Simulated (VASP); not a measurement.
# MgBrF in VASP: notebook, part 2 of 2

VASP 6.6.1. Earlier steps stand in the parts before.

### Step 3. Single point, r2SCAN

Contents of POSCAR:

```
MgBrF
1.0
    3.4836060161      0.0000000000      0.0000000000
   -1.7418030080      3.0168913067      0.0000000000
    0.0000000000      0.0000000000     28.9875577360
Mg F Br
1 1 1
Direct
    0.0000000000      0.0000000000      0.3196952292
    0.3333333333      0.6666666667      0.3479927643
    0.6666666667      0.3333333333      0.2637461151
```

Contents of INCAR.step1:

```
PREC = Accurate ; ENCUT = 520
ISMEAR = 0 ; SIGMA = 0.01
LREAL = False ; LASPH = True
NELM = 80 ; LDIPOL = True
IDIPOL = 3 ; DIPOL = 0.5 0.5 0.310
NBANDS = 15 ; GGA = PE
ALGO = Normal ; EDIFF = 1E-4
LWAVE = True ; LCHARG = False
```

Contents of INCAR.step2:

```
PREC = Accurate ; ENCUT = 520
EDIFF = 1E-6 ; ISMEAR = 0
SIGMA = 0.01 ; LREAL = False
LASPH = True ; NELM = 80
ALGO = Normal ; ISIF = 2
LWAVE = False ; LCHARG = False
LDIPOL = True ; IDIPOL = 3
DIPOL = 0.5 0.5 0.310 ; METAGGA = R2SCAN
LMIXTAU = True ; NBANDS = 15
ISTART = 1
```

Contents of KPOINTS:

```
Automatic mesh
0
Gamma
  12 12 1
```

Potentials or basis: VASP PAW PBE potentials, release 64 (Mg, F, Br).

Launch:

```sh
> cat potpaw_PBE.64/Mg/POTCAR potpaw_PBE.64/F/POTCAR potpaw_PBE.64/Br/POTCAR > POTCAR
> cp INCAR.step1 INCAR
> mpirun -np 1 vasp_std > vasp.out
> cp INCAR.step2 INCAR
> mpirun -np 1 vasp_std > vasp.out
```

OUTCAR:

```text
PREC = Accurate
   ENCUT = 520
   EDIFF = 1E-6
   ISMEAR = 0
   LREAL = False
   LASPH = True
   NELM = 80
   ISIF = 2
   METAGGA = R2SCAN
   ISTART = 1

 ion  position               nearest neighbor table
   1  0.000  0.000  0.320-   2 2.17   2 2.17   2 2.17   3 2.58   3 2.58   3 2.58
   2  0.333  0.667  0.348-   1 2.17   1 2.17   1 2.17
   3  0.667  0.333  0.264-   1 2.58   1 2.58   1 2.58

  LATTYP: Found a hexagonal cell.
 ALAT       =     3.4836060161
 C/A-ratio  =     8.3211355136

  Lattice vectors:

 A1 = (   3.4836060161,   0.0000000000,   0.0000000000)
 A2 = (  -1.7418030080,   3.0168913067,   0.0000000000)
 A3 = (   0.0000000000,   0.0000000000,  28.9875577360)

Analysis of symmetry for initial positions (statically):
=====================================================================
 Subroutine PRICEL returns:
 Original cell was already a primitive cell.

 Routine SETGRP: Setting up the symmetry group for a
 hexagonal supercell.

 Subroutine GETGRP returns: Found  6 space group operations
 (whereof  6 operations were pure point group operations)
[... 184 lines left out ...]
     13       2.1390      0.00000
     14       2.7165      0.00000
[... 311 lines left out ...]
      2     -18.6567      2.00000
      3     -10.4276      2.00000
      4     -10.3585      2.00000
      5      -9.6162      2.00000
      6      -7.8370      2.00000
      7      -7.3242      2.00000
      8      -6.4682      2.00000
      9       2.6252      0.00000
     10       3.5427      0.00000
     11       3.8234      0.00000
     12       4.3007      0.00000
     13       5.8335      0.00000
     14       5.9902      0.00000
     15       6.1661      0.00000

------------------------ aborting loop because EDIFF is reached ----------------------------------------

 vacuum level on the upper side and lower side of the slab       (xc-potential included)        -0.845         0.825

  FORCE on cell =-STRESS in cart. coord.  units (eV):
  Direction    XX          YY          ZZ          XY          YZ          ZX
  --------------------------------------------------------------------------------------
  -------------------------------------------------------------------------------------
  Total       -0.1793937     -0.1793937     -0.1400964     -0.0000000     -0.0000000      0.0000000
  in kB       -0.9434468     -0.9434468     -0.7367790     -0.0000000     -0.0000000      0.0000000
  external PRESSURE =      -0.8745575 kB  Pullay stress =       0.0000000 kB

 VOLUME and BASIS-vectors are now :
 -----------------------------------------------------------------------------
  energy-cutoff  :      520.00
  volume of cell :      304.65
      direct lattice vectors                 reciprocal lattice vectors
     3.483606016  0.000000000  0.000000000     0.287058868  0.165733515  0.000000000
    -1.741803008  3.016891307  0.000000000     0.000000000  0.331467030  0.000000000
     0.000000000  0.000000000 28.987557736     0.000000000  0.000000000  0.034497560

 POSITION                                       TOTAL-FORCE (eV/Angst)
 -----------------------------------------------------------------------------------
      0.00000      0.00000      9.26718        -0.000000      0.000000     -0.013409
     -0.00000      2.01126     10.08746         0.000000     -0.000000     -0.033027
      1.74180      1.00563      7.64536        -0.000000      0.000000      0.046436
 -----------------------------------------------------------------------------------
    total drift:                               -0.000003      0.000002     -0.003807

  FREE ENERGIE OF THE ION-ELECTRON SYSTEM (eV)
  ---------------------------------------------------
  free  energy   TOTEN  =       -27.9851044008 eV

  energy  without entropy=      -27.9851044008  energy(sigma->0) =      -27.98510440

 vacuum level on the upper side and lower side of the slab         0.485         2.188
```

OUTCAR.step1:

```text
PREC = Accurate
   ENCUT = 520
   ISMEAR = 0
   LREAL = False
   LASPH = True
   NELM = 80
   GGA = PE
   EDIFF = 1E-4

 ion  position               nearest neighbor table
[... 563 lines left out ...]
      1.74180      1.00563      7.64536        -0.000000      0.000000     -0.191999
 -----------------------------------------------------------------------------------
    total drift:                                0.000000     -0.000000     -0.012058

  FREE ENERGIE OF THE ION-ELECTRON SYSTEM (eV)
  ---------------------------------------------------
  free  energy   TOTEN  =       -11.8186115246 eV

  energy  without entropy=      -11.8186115246  energy(sigma->0) =      -11.81861152

 vacuum level on the upper side and lower side of the slab         0.211         1.662
```

Wall time 9.2 min (1 thread of Intel Xeon Platinum 8259CL at 2.50GHz (Skylake/Cascade Lake), shared host); peak memory 0.5 GiB.

Results:

```yaml
Free_energy: -27.9851 eV
Largest_force: 0.046 eV/Å
Band_gap_on_the_k_mesh: 3.51 eV
```

Forces in eV/Å, atoms in the order of the input:
```
Mg   0.000  0.000 -0.013
F    0.000  0.000 -0.033
Br   0.000  0.000  0.046
```

Levels at points of the mesh, in eV from the valence-band top:
| k point | band 4 | band 5 | band 6 | band 7 | band 8 | band 9 | band 10 | band 11 | band 12 | band 13 |
| --- | --- | --- | --- | --- | --- | --- | --- | --- | --- | --- |
| (0.00, 0.00, 0.00) | -4.93 | -4.93 | -2.65 | 0.00 | 0.00 | 3.51 | 5.38 | 5.85 | 6.54 | 6.88 |
| (0.50, 0.00, 0.00) | -5.11 | -5.03 | -3.57 | -1.84 | -0.93 | 6.36 | 7.48 | 7.79 | 8.51 | 9.43 |

Caveat: the PAW data sets were made with another functional, which shifts forces and pressure a little.
